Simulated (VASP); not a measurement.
# ZrTi2N3 (P-3m1) in VASP: notebook

Aim: see how the results for ZrTi2N3 move with the level of theory and the settings. Levels: PBE, LDA. Tasks: single point, relaxation of cell and atoms.

Everything below comes from runs of VASP 6.6.1. Logs are shortened: lines on timing, memory, paths and dates and some standing lists are left out, and cuts for length are marked.

## 1. The cell of the first run

It takes space group P-3m1 (No. 164, trigonal). Conventional cell: a = 3.092 Å, b = 3.092 Å, c = 7.563 Å, α = 90.00°, β = 90.00°, γ = 120.00°. Zr (site symmetry -3m) has 6 N at 2.26 Å and 6 Zr at 3.09 Å and 6 Ti at 3.14 Å within 3.2 Å. Within 2.8 Å of Ti (site symmetry 3m) lie 6 N at 2.15 Å. N (site symmetry 3m) has 3 Ti at 2.15 Å and 3 Zr at 2.26 Å within 2.8 Å. N (site symmetry -3m) has 6 Ti at 2.15 Å within 2.8 Å.

## 2. Single point, PBE

File INCAR:

```
  PREC = Accurate
  ENCUT = 520
  EDIFF = 1E-6
  ISMEAR = 0
  SIGMA = 0.1
  LREAL = False
  LASPH = True
  NELM = 100
  ALGO = Normal
  ISIF = 2
  LWAVE = False
  LCHARG = False
  GGA = PE
  NBANDS = 34
```

File KPOINTS:

```
Automatic mesh
0
Gamma
  12 12 6
```

File POSCAR:

```
ZrTi2N3
1.0
    3.0915952224      0.0000000000      0.0000000000
   -1.5457976112      2.6774000008      0.0000000000
    0.0000000000      0.0000000000      7.5634756612
Zr Ti N
1 2 3
Direct
    0.0000000000      0.0000000000      0.0000000000
    0.3333333333      0.6666666667      0.6586124029
    0.6666666667      0.3333333333      0.3413875971
    0.6666666667      0.3333333333      0.8171616375
    0.0000000000      0.0000000000      0.5000000000
    0.3333333333      0.6666666667      0.1828383625
```

Potentials or basis: VASP PAW PBE potentials, release 64 (Zr_sv, Ti_sv, N).

Started as:

```console
$ cat potpaw_PBE.64/Zr_sv/POTCAR potpaw_PBE.64/Ti_sv/POTCAR potpaw_PBE.64/N/POTCAR > POTCAR
$ mpirun -np 1 vasp_std > vasp.out
```

OUTCAR:

```text
PREC = Accurate
   ENCUT = 520
   EDIFF = 1E-6
   ISMEAR = 0
   LREAL = False
   LASPH = True
   NELM = 100
   ISIF = 2
   GGA = PE

 ion  position               nearest neighbor table
   1  0.000  0.000  0.000-   4 2.26   6 2.26   6 2.26   4 2.26   4 2.26   6 2.26   2 3.14   3 3.14
                             2 3.14   3 3.14   2 3.14   3 3.14
   2  0.333  0.667  0.659-   4 2.15   4 2.15   4 2.15   5 2.15   5 2.15   5 2.15   1 3.14   1 3.14
                             1 3.14
   3  0.667  0.333  0.341-   6 2.15   6 2.15   6 2.15   5 2.15   5 2.15   5 2.15   1 3.14   1 3.14
                             1 3.14
   4  0.667  0.333  0.817-   2 2.15   2 2.15   2 2.15   1 2.26   1 2.26   1 2.26
   5  0.000  0.000  0.500-   2 2.15   3 2.15   2 2.15   3 2.15   3 2.15   2 2.15
   6  0.333  0.667  0.183-   3 2.15   3 2.15   3 2.15   1 2.26   1 2.26   1 2.26

  LATTYP: Found a hexagonal cell.
 ALAT       =     3.0915952224
 C/A-ratio  =     2.4464637564

  Lattice vectors:

 A1 = (   3.0915952224,   0.0000000000,   0.0000000000)
 A2 = (  -1.5457976112,   2.6774000008,   0.0000000000)
 A3 = (   0.0000000000,   0.0000000000,   7.5634756612)

Analysis of symmetry for initial positions (statically):
=====================================================================
 Subroutine PRICEL returns:
 Original cell was already a primitive cell.

 Routine SETGRP: Setting up the symmetry group for a
 hexagonal supercell.

 Subroutine GETGRP returns: Found 12 space group operations
 (whereof 12 operations were pure point group operations)
 out of a pool of 24 trial point group operations.

The static configuration has the point symmetry D_3d.

Analysis of symmetry for dynamics (positions and initial velocities):
=====================================================================
 Subroutine PRICEL returns:
 Original cell was already a primitive cell.

 Routine SETGRP: Setting up the symmetry group for a
 hexagonal supercell.

 Subroutine GETGRP returns: Found 12 space group operations
 (whereof 12 operations were pure point group operations)
 out of a pool of 24 trial point group operations.

The dynamic configuration has the point symmetry D_3d.

 Subroutine INISYM returns: Found 12 space group operations
 (whereof 12 operations are pure point group operations),
 and found     1 'primitive' translations

----------------------------------------------------------------------------------------

                                     Primitive cell

  volume of cell :      62.6062

  direct lattice vectors                    reciprocal lattice vectors
     3.091595222  0.000000000  0.000000000     0.323457609  0.186748338  0.000000000
    -1.545797611  2.677400001  0.000000000     0.000000000  0.373496676  0.000000000
     0.000000000  0.000000000  7.563475661     0.000000000  0.000000000  0.132214348

  length of vectors
     3.091595222  3.091595222  7.563475661     0.373496676  0.373496676  0.132214348

  position of ions in fractional coordinates (direct lattice)
     0.000000000  0.000000000  0.000000000
     0.333333333  0.666666667  0.658612403
     0.666666667  0.333333333  0.341387597
     0.666666667  0.333333333  0.817161637
     0.000000000  0.000000000  0.500000000
     0.333333333  0.666666667  0.182838363

  ion indices of the primitive-cell ions
   primitive index   ion index
                 1           1
                 2           2
                 3           3
                 4           4
                 5           5
                 6           6

----------------------------------------------------------------------------------------

 KPOINTS: Automatic mesh

Automatic generation of k-mesh.
 Grid dimensions read from file:
 generate k-points for:   12   12    6

 Generating k-lattice:

  Cartesian coordinates                     Fractional coordinates (reciprocal lattice)
     0.026954801  0.015562361  0.000000000     0.083333333  0.000000000  0.000000000
     0.000000000  0.031124723  0.000000000     0.000000000  0.083333333  0.000000000
     0.000000000  0.000000000  0.022035725     0.000000000  0.000000000  0.166666667

  Length of vectors
     0.031124723  0.031124723  0.022035725

  Shift w.r.t. Gamma in fractional coordinates (k-lattice)
     0.000000000  0.000000000  0.000000000

 Subroutine IBZKPT returns following result:
 ===========================================

 Found    100 irreducible k-points:

 Following reciprocal coordinates:
            Coordinates               Weight
  0.000000  0.000000  0.000000      1.000000
  0.083333  0.000000  0.000000      6.000000
  0.166667  0.000000  0.000000      6.000000
  0.250000  0.000000  0.000000      6.000000
  0.333333  0.000000  0.000000      6.000000
  0.416667  0.000000  0.000000      6.000000
[... 16 lines left out ...]
  0.166667  0.000000  0.166667      6.000000
  0.000000  0.166667  0.166667      6.000000
 [... further k-points ...]
   k-points           NKPTS =    100   k-points in BZ     NKDIM =    100   number of bands    NBANDS=     34
   number of dos      NEDOS =    301   number of ions     NIONS =      6
   total plane-waves  NPLWV =  32256
   dimension x,y,z NGX =    24 NGY =   24 NGZ =   56
   dimension x,y,z NGXF=    48 NGYF=   48 NGZF=  112
   ions per type =               1   2   3
   NGX,Y,Z   is equivalent  to a cutoff of  12.91, 12.91, 12.31 a.u.
   NGXF,Y,Z  is equivalent  to a cutoff of  25.81, 25.81, 24.62 a.u.
 SYSTEM =  unknown system
   PREC   = accura    normal or accurate (medium, high low for compatibility)
   ISTART =      0    job   : 0-new  1-cont  2-samecut
   ICHARG =      2    charge: 1-file 2-atom 10-const
   ISPIN  =      1    spin polarized calculation?
   LNONCOLLINEAR =      F non collinear calculations
   LSORBIT =      F    spin-orbit coupling
   LASPH  =      T    aspherical Exc in radial PAW
   ENCUT  =  520.0 eV  38.22 Ry    6.18 a.u.   5.75  5.75 14.06*2*pi/ulx,y,z
   NELM   =    100;   NELMIN=  2; NELMDL= -5     # of ELM steps
   EDIFF  = 0.1E-05   stopping-criterion for ELM
   LREAL  =      F    real-space projection
   EDIFFG = 0.1E-04   stopping-criterion for IOM
   NSW    =      0    number of steps for IOM
   IBRION =     -1    ionic relax: 0-MD 1-quasi-New 2-CG
   NFREE  =      0    steps in history (QN), initial steepest desc. (CG)
   ISIF   =      2    stress and relaxation
   ISYM   =      2    0-nonsym 1-usesym 2-fastsym
   POTIM  = 0.5000    time-step for ionic-motion
   TEBEG  =    0.0;   TEEND  =   0.0 temperature during run
   PSTRESS=    0.0 pullay stress
   NELECT =      51.0000    total number of electrons
   NUPDOWN=      -1.0000    fix difference up-down
   EMIN   =  10.00;   EMAX   =-10.00  energy-range for DOS
   EFERMI =   0.00;   METHOD = LEGACY
   ISMEAR =     0;   SIGMA  =   0.10  broadening in eV -4-tet -1-fermi 0-gaus
   EFERMI_NEDOS =   21; number of points for ismear=-14 and -15
   IALGO  =     38    algorithm
   IMIX   =      4    mixing-type and parameters
     AMIX     =   0.40;   BMIX     =  1.00
     AMIX_MAG =   1.60;   BMIX_MAG =  1.00
  volume/ion in A,a.u.               =      10.43        70.41
  Fermi-wavevector in a.u.,A,eV,Ry     =   1.528947  2.889291 31.806056  2.337679
  Thomas-Fermi vector in A             =   2.636636
   LORBIT       =      0    0 simple, 1 ext, 2 COOP (PROOUT), +10 PAW based schemes
   GGA     = PE    functional components
   LHFCALC =     F    Hartree Fock is set to
   AEXX    =    0.0000 exact exchange contribution
   IVDW    =     0    specifies the selected vdW correction
   LEPSILON=     F    determine dielectric tensor
   LRPA    =     F    only Hartree local field effects (RPA)
 non-spin polarized calculation
 Gauss-broadening in eV      SIGMA  =   0.10
  energy-cutoff  :      520.00
  volume of cell :       62.61
 maximum number of plane-waves:      1716
 NGX is ok and might be reduce to    24

 number of electron      50.9999991 magnetization

 Free energy of the ion-electron system (eV)
  ---------------------------------------------------
  ext. energy  EPLUGINS =         0.00000000
  ---------------------------------------------------
  free energy    TOTEN  =       -59.38612195 eV

  energy without entropy =      -59.37448251  energy(sigma->0) =      -59.38030223

 E-fermi :  11.5105     XC(G=0): -12.7920

 val. band max:       11.5042576553   @ k =   0.0833   0.0000   0.3333
 cond. band min:      11.5146925023   @ k =   0.0000   0.0833   0.3333
 fundamental gap:      0.0104348470
 Fermi energy:        11.5104645993

 k-point     1 :       0.0000    0.0000    0.0000
  band No.  band energies     occupation
      1     -46.3651      2.00000
      2     -46.3166      2.00000
      3     -37.8826      2.00000
      4     -22.8118      2.00000
      5     -22.5220      2.00000
      6     -22.4602      2.00000
[... 26 lines left out ...]
     33      12.8957      0.00000
     34      13.4550      0.00000

 k-point     2 :       0.0833    0.0000    0.0000
  band No.  band energies     occupation
      1     -46.3614      2.00000
      2     -46.3145      2.00000
      3     -37.8719      2.00000
      4     -22.8038      2.00000
      5     -22.5343      2.00000
      6     -22.4723      2.00000
[... 26 lines left out ...]
     33      13.3050      0.00000
     34      13.7252      0.00000

 k-point     3 :       0.1667    0.0000    0.0000
  band No.  band energies     occupation
      1     -46.3512      2.00000
      2     -46.3086      2.00000
      3     -37.8427      2.00000
      4     -22.7829      2.00000
      5     -22.5866      2.00000
      6     -22.5130      2.00000
[... 26 lines left out ...]
     33      13.8395      0.00000
     34      14.2084      0.00000

 k-point     4 :       0.2500    0.0000    0.0000
  band No.  band energies     occupation
      1     -46.3368      2.00000
      2     -46.3009      2.00000
      3     -37.8023      2.00000
      4     -22.7623      2.00000
      5     -22.6702      2.00000
      6     -22.5838      2.00000
[... 26 lines left out ...]
     33      14.2626      0.00000
     34      14.5409      0.00000

 k-point     5 :       0.3333    0.0000    0.0000
  band No.  band energies     occupation
      1     -46.3217      2.00000
      2     -46.2940      2.00000
      3     -37.7616      2.00000
      4     -22.7866      2.00000
      5     -22.7386      2.00000
      6     -22.6219      2.00000
[... 621 lines left out ...]
 k-point    22 :       0.0000    0.0833    0.1667
  band No.  band energies     occupation
      1     -46.3614      2.00000
      2     -46.3145      2.00000
      3     -37.8719      2.00000
      4     -22.8058      2.00000
      5     -22.5324      2.00000
      6     -22.4718      2.00000
[... 26 lines left out ...]
     33      13.5330      0.00000
     34      13.8012      0.00000

 k-point    23 :       0.1667    0.0000    0.1667
  band No.  band energies     occupation
      1     -46.3512      2.00000
      2     -46.3086      2.00000
      3     -37.8427      2.00000
      4     -22.7840      2.00000
      5     -22.5848      2.00000
      6     -22.5141      2.00000
[... 26 lines left out ...]
     33      13.6845      0.00000
     34      14.1207      0.00000

 k-point    24 :       0.0000    0.1667    0.1667
  band No.  band energies     occupation
      1     -46.3512      2.00000
      2     -46.3086      2.00000
      3     -37.8427      2.00000
      4     -22.7844      2.00000
      5     -22.5864      2.00000
      6     -22.5123      2.00000
[... 26 lines left out ...]
     33      14.0702      0.00000
     34      14.1200      0.00000

 [... further k-points ...]

------------------------ aborting loop because EDIFF is reached ----------------------------------------

  FORCE on cell =-STRESS in cart. coord.  units (eV):
  Direction    XX          YY          ZZ          XY          YZ          ZX
  --------------------------------------------------------------------------------------
  -------------------------------------------------------------------------------------
  Total        0.1695987      0.1695987      0.1315650      0.0000000      0.0000000      0.0000000
  in kB        4.3402595      4.3402595      3.3669265      0.0000000      0.0000000      0.0000000
  external PRESSURE =       4.0158152 kB  Pullay stress =       0.0000000 kB

 VOLUME and BASIS-vectors are now :
 -----------------------------------------------------------------------------
  energy-cutoff  :      520.00
  volume of cell :       62.61
      direct lattice vectors                 reciprocal lattice vectors
     3.091595222  0.000000000  0.000000000     0.323457609  0.186748338  0.000000000
    -1.545797611  2.677400001  0.000000000     0.000000000  0.373496676  0.000000000
     0.000000000  0.000000000  7.563475661     0.000000000  0.000000000  0.132214348

 POSITION                                       TOTAL-FORCE (eV/Angst)
 -----------------------------------------------------------------------------------
      0.00000      0.00000      0.00000         0.000000      0.000000     -0.000000
     -0.00000      1.78493      4.98140         0.000000     -0.000000     -0.003060
      1.54580      0.89247      2.58208        -0.000000      0.000000      0.003060
      1.54580      0.89247      6.18058         0.000000      0.000000      0.013847
      0.00000      0.00000      3.78174         0.000000      0.000000     -0.000000
     -0.00000      1.78493      1.38289        -0.000000     -0.000000     -0.013847
 -----------------------------------------------------------------------------------
    total drift:                                0.000000     -0.000000      0.000000

  FREE ENERGIE OF THE ION-ELECTRON SYSTEM (eV)
  ---------------------------------------------------
  free  energy   TOTEN  =       -59.3861219538 eV

  energy  without entropy=      -59.3744825077  energy(sigma->0) =      -59.38030223
```

Wall time 1.8 min (1 thread of Intel Xeon 6975P-C (Granite Rapids), shared host); peak memory 0.32 GiB.

What came out:

- Free energy: -59.3861 eV
- Pressure: 0.4 GPa
- Largest force: 0.014 eV/Å
- Band gap on the k mesh: zero (an odd number of electrons rules out a gap without spin polarisation)

Forces on the atoms (eV/Å):
```
Zr   0.000  0.000  0.000
Ti   0.000  0.000 -0.003
Ti   0.000  0.000  0.003
N    0.000  0.000  0.014
N    0.000  0.000  0.000
N    0.000  0.000 -0.014
```

Stress tensor (GPa, compression positive):
```
0.43 0.00 0.00
0.00 0.43 0.00
0.00 0.00 0.34
```

Caveat: an odd number of electrons without spin polarisation forces a metal; a magnetic or distorted state may lie lower.

(Part 1 of 2 ends here.)

The gap in the log of VASP goes by the Fermi energy; the results here count the filled bands.